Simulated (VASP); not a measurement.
Wanted: the native input for a VASP 6.6.1 run.

```yaml
Task: relaxation of cell and atoms
Functional: LDA
Potentials_or_basis: VASP PAW PBE potentials, release 64 (Lu)
Cutoff: 600 eV
k_mesh: 14 × 14 × 8
Occupations: fermi-dirac, width 0.05 eV
Spin: no spin polarisation
Dipole_correction: no
Further_INCAR_settings: ALGO = Normal; EDIFF = 1e-07; IBRION = 2; EDIFFG = -0.02; NSW = 80; ISIF = 3
```

The structure of Lu lies in POSCAR:

```
Lu
1.0
    3.5031000000      0.0000000000      0.0000000000
   -1.7515500000      3.0337735900      0.0000000000
    0.0000000000      0.0000000000      5.5509000000
Lu
2
Direct
    0.3333333300      0.6666666700      0.2500000000
    0.6666666700      0.3333333300      0.7500000000
```

The input as run:

INCAR

```
SYSTEM = Lu
  PREC = Accurate
  ENCUT = 600
  EDIFF = 1E-7
  ISMEAR = -1
  SIGMA = 0.05
  LREAL = .False.
  LASPH = .True.
  NELM = 60
  ALGO = Normal
  ISIF = 3
  LWAVE = .False.
  LCHARG = .False.
  GGA = CA
  IBRION = 2
  NSW = 80
  EDIFFG = -0.02
```

KPOINTS

```
Automatic mesh
0
Gamma
  14 14 8
  0 0 0
```

Potentials or basis: VASP PAW PBE potentials, release 64 (Lu).

Run with:

```sh
$ cat potpaw_PBE.64/Lu/POTCAR > POTCAR
$ mpirun -np 1 vasp_std > vasp.out
```

Results of the run:

The relaxed volume is 26.09 Å³/atom, the relaxed cell is a = 3.387 Å, b = 3.387 Å, c = 5.251 Å, α = 90.00°, β = 90.00°, γ = 120.00° and the space group after relaxing (to 0.1 Å) is P6_3/mmc (No. 194). The energy gained by relaxing is 63.8 meV/atom. The ionic steps are 6. The pressure after relaxing is 0.1 GPa. The band gap on the k mesh is zero (bands 25 and 26 overlap by 1.89 eV).

Caveat: the PAW data sets were made with another functional, which shifts forces and pressure a little; spin-orbit coupling is left out, which moves the levels of the heavy elements.

Wall time 33 min on 1 thread of Intel Xeon 8259CL, on a shared host, peak memory 0.34 GiB.
